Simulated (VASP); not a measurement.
# B2C3 (P-3m1) in VASP: further runs, part 2 of 2

VASP 6.6.1. Earlier steps stand in the parts before.

## 4. Single point, PBE

This run uses another cell than the first one, of 6.14 Å³/atom.

Contents of INCAR:

```
SYSTEM = B2C3
ALGO = Normal
EDIFF = 1E-7
ENCUT = 520
GGA = PE
ISIF = 2
ISMEAR = 0
LASPH = .True.
LCHARG = .False.
LREAL = .False.
LWAVE = .False.
NBANDS = 17
NELM = 60
PREC = Accurate
SIGMA = 0.01
```

Contents of KPOINTS:

```
k-points
0
Gamma
  18 18 8
  0 0 0
```

Contents of POSCAR:

```
B2C3
1.0
    2.6028908429      0.0000000000      0.0000000000
   -1.3014454214      2.2541695932      0.0000000000
    0.0000000000      0.0000000000      5.2304259056
B C
2 3
Direct
    0.6666666667      0.3333333333      0.8525207686
    0.3333333333      0.6666666667      0.1474792314
    0.6666666667      0.3333333333      0.5488902590
    0.3333333333      0.6666666667      0.4511097410
    0.0000000000      0.0000000000      0.0000000000
```

Potentials or basis: VASP PAW PBE potentials, release 64 (B, C).

Run with:

```bash
cat potpaw_PBE.64/B/POTCAR potpaw_PBE.64/C/POTCAR > POTCAR
mpirun -np 1 vasp_std > vasp.out
```

OUTCAR:

```text
SYSTEM = B2C3
   EDIFF = 1E-7
   ENCUT = 520
   GGA = PE
   ISIF = 2
   ISMEAR = 0
   LASPH = .True.
   LREAL = .False.
   NELM = 60
   PREC = Accurate

 ion  position               nearest neighbor table
   1  0.667  0.333  0.853-   3 1.59   5 1.69   5 1.69   5 1.69   2 2.15   2 2.15   2 2.15
   2  0.333  0.667  0.147-   4 1.59   5 1.69   5 1.69   5 1.69   1 2.15   1 2.15   1 2.15
   3  0.667  0.333  0.549-   4 1.59   4 1.59   4 1.59   1 1.59
   4  0.333  0.667  0.451-   3 1.59   3 1.59   3 1.59   2 1.59
   5  0.000  0.000  0.000-   1 1.69   2 1.69   2 1.69   1 1.69   1 1.69   2 1.69

  LATTYP: Found a hexagonal cell.
 ALAT       =     2.6028908429
 C/A-ratio  =     2.0094680189

  Lattice vectors:

 A1 = (   2.6028908429,   0.0000000000,   0.0000000000)
 A2 = (  -1.3014454214,   2.2541695932,   0.0000000000)
 A3 = (   0.0000000000,   0.0000000000,   5.2304259056)

Analysis of symmetry for initial positions (statically):
=====================================================================
 Subroutine PRICEL returns:
 Original cell was already a primitive cell.

 Routine SETGRP: Setting up the symmetry group for a
 hexagonal supercell.

 Subroutine GETGRP returns: Found 12 space group operations
 (whereof 12 operations were pure point group operations)
 out of a pool of 24 trial point group operations.

The static configuration has the point symmetry D_3d.

Analysis of symmetry for dynamics (positions and initial velocities):
=====================================================================
 Subroutine PRICEL returns:
 Original cell was already a primitive cell.

 Routine SETGRP: Setting up the symmetry group for a
 hexagonal supercell.

 Subroutine GETGRP returns: Found 12 space group operations
 (whereof 12 operations were pure point group operations)
[... 127 lines left out ...]
     AMIX     =   0.40;   BMIX     =  1.00
     AMIX_MAG =   1.60;   BMIX_MAG =  1.00
  volume/ion in A,a.u.               =       6.14        41.42
  Fermi-wavevector in a.u.,A,eV,Ry     =   1.370374  2.589632 25.550722  1.877925
  Thomas-Fermi vector in A             =   2.496166
   LORBIT       =      0    0 simple, 1 ext, 2 COOP (PROOUT), +10 PAW based schemes
   GGA     = PE    functional components
   LHFCALC =     F    Hartree Fock is set to
   AEXX    =    0.0000 exact exchange contribution
   IVDW    =     0    specifies the selected vdW correction
   LEPSILON=     F    determine dielectric tensor
   LRPA    =     F    only Hartree local field effects (RPA)
 non-spin polarized calculation
 Gauss-broadening in eV      SIGMA  =   0.01
  energy-cutoff  :      520.00
  volume of cell :       30.69
 maximum number of plane-waves:       855
   NGX =  9   NGY =  9   NGZ = 19

 number of electron      17.9999998 magnetization

 Free energy of the ion-electron system (eV)
  ---------------------------------------------------
  ext. energy  EPLUGINS =         0.00000000
  ---------------------------------------------------
  free energy    TOTEN  =       -39.25805284 eV

  energy without entropy =      -39.25805284  energy(sigma->0) =      -39.25805284

 E-fermi :  10.2923     XC(G=0): -12.6908

 val. band max:       10.2247675028   @ k =   0.0000   0.0000   0.5000
 cond. band min:      10.3583969506   @ k =   0.5000   0.0000   0.5000
 fundamental gap:      0.1336294479
 Fermi energy:        10.2923188759

 k-point     1 :       0.0000    0.0000    0.0000
  band No.  band energies     occupation
      1     -11.0212      2.00000
      2      -8.4782      2.00000
      3      -3.8738      2.00000
      4       5.6009      2.00000
      5       6.2076      2.00000
      6       7.2820      2.00000
[... 457 lines left out ...]
      4      -1.5595      2.00000
      5       0.8601      2.00000
      6       2.0128      2.00000
[... 9 lines left out ...]
     16      21.4104      0.00000
     17      22.2007      0.00000

 [... further k-points ...]

------------------------ aborting loop because EDIFF is reached ----------------------------------------

  FORCE on cell =-STRESS in cart. coord.  units (eV):
  Direction    XX          YY          ZZ          XY          YZ          ZX
  --------------------------------------------------------------------------------------
  -------------------------------------------------------------------------------------
  Total        0.0541474      0.0541474      0.0300479      0.0000000      0.0000000      0.0000000
  in kB        2.8268854      2.8268854      1.5687188      0.0000000      0.0000000      0.0000000
  external PRESSURE =       2.4074965 kB  Pullay stress =       0.0000000 kB

 VOLUME and BASIS-vectors are now :
 -----------------------------------------------------------------------------
  energy-cutoff  :      520.00
  volume of cell :       30.69
      direct lattice vectors                 reciprocal lattice vectors
     2.602890843  0.000000000  0.000000000     0.384188220  0.221811172  0.000000000
    -1.301445421  2.254169593  0.000000000     0.000000000  0.443622345  0.000000000
     0.000000000  0.000000000  5.230425906     0.000000000  0.000000000  0.191189019

 POSITION                                       TOTAL-FORCE (eV/Angst)
 -----------------------------------------------------------------------------------
      1.30145      0.75139      4.45905        -0.000000     -0.000000      0.007544
     -0.00000      1.50278      0.77138         0.000000      0.000000     -0.007544
      1.30145      0.75139      2.87093        -0.000000      0.000000      0.002410
     -0.00000      1.50278      2.35950         0.000000      0.000000     -0.002410
      0.00000      0.00000      0.00000         0.000000      0.000000      0.000000
 -----------------------------------------------------------------------------------
    total drift:                                0.000000     -0.000000      0.000000

  FREE ENERGIE OF THE ION-ELECTRON SYSTEM (eV)
  ---------------------------------------------------
  free  energy   TOTEN  =       -39.2580528382 eV

  energy  without entropy=      -39.2580528382  energy(sigma->0) =      -39.25805284
```

OSZICAR:

```text
N       E                     dE             d eps       ncg     rms          rms(c)
DAV:   1     0.282144912336E+02    0.28214E+02   -0.92562E+03  9044   0.102E+03
DAV:   2    -0.388332459828E+02   -0.67048E+02   -0.62407E+02 11961   0.190E+02
DAV:   3    -0.410225201814E+02   -0.21893E+01   -0.21759E+01 12349   0.307E+01
DAV:   4    -0.410345240983E+02   -0.12004E-01   -0.11996E-01 11648   0.247E+00
DAV:   5    -0.410346304191E+02   -0.10632E-03   -0.10630E-03 12469   0.212E-01    0.868E+00
DAV:   6    -0.395292590824E+02    0.15054E+01   -0.20445E+00 11934   0.842E+00    0.454E+00
DAV:   7    -0.392740560954E+02    0.25520E+00   -0.51983E-01 12226   0.457E+00    0.195E+00
DAV:   8    -0.392575563000E+02    0.16500E-01   -0.51748E-02 10614   0.162E+00    0.262E-01
DAV:   9    -0.392578750438E+02   -0.31874E-03   -0.27982E-03 13279   0.430E-01    0.103E-01
DAV:  10    -0.392580548297E+02   -0.17979E-03   -0.62066E-04 11108   0.180E-01    0.322E-02
DAV:  11    -0.392580485996E+02    0.62301E-05   -0.24907E-05 13357   0.482E-02    0.168E-02
DAV:  12    -0.392580525593E+02   -0.39597E-05   -0.94083E-06 11910   0.229E-02    0.427E-03
DAV:  13    -0.392580527469E+02   -0.18762E-06   -0.53388E-07 11430   0.542E-03    0.170E-03
DAV:  14    -0.392580528382E+02   -0.91253E-07   -0.10515E-07  8267   0.270E-03
   1 F= -.39258053E+02 E0= -.39258053E+02  d E =-.744760E-24
```

Wall time 71 s (1 thread of Intel Xeon 6975P-C (Granite Rapids), shared host); peak memory 0.22 GiB.

Results:

```
Free energy            : -39.2581 eV
Pressure               : 0.2 GPa
Largest force          : 0.008 eV/Å
Band gap on the k mesh : 0.13 eV (least direct gap 1.65 eV)
```

Forces on the atoms (eV/Å):
```
B    0.000  0.000  0.008
B    0.000  0.000 -0.008
C    0.000  0.000  0.002
C    0.000  0.000 -0.002
C    0.000  0.000  0.000
```

## 5. Overview

```tsv
spin	cell	k mesh	smearing	gap on the mesh (eV)	pressure (GPa)	largest force (eV/Å)
collinear	a = 3.580, b = 3.580, c = 4.343 Å, angles 90.0, 90.0, 120.0°, 5 atoms, atomic positions A	6 × 6 × 4	gaussian 0.1 eV	none	-34.7	0.96
off	a = 2.603, b = 2.603, c = 10.461 Å, angles 90.0, 90.0, 120.0°, 10 atoms, atomic positions B	12 × 12 × 2	gaussian 0.2 eV	-	0.2	0.01
off	a = 2.603, b = 2.603, c = 5.230 Å, angles 90.0, 90.0, 120.0°, 5 atoms, atomic positions C	18 × 18 × 8	gaussian 0.01 eV	0.13	0.2	0.01
```

Alike in all rows: task single point; level PBE; potentials or basis VASP PAW PBE potentials, release 64 (B, C); cutoff (eV) 520.

Caveats: some runs use coarse meshes.

Absolute energies hang on the potentials; compare differences alone.
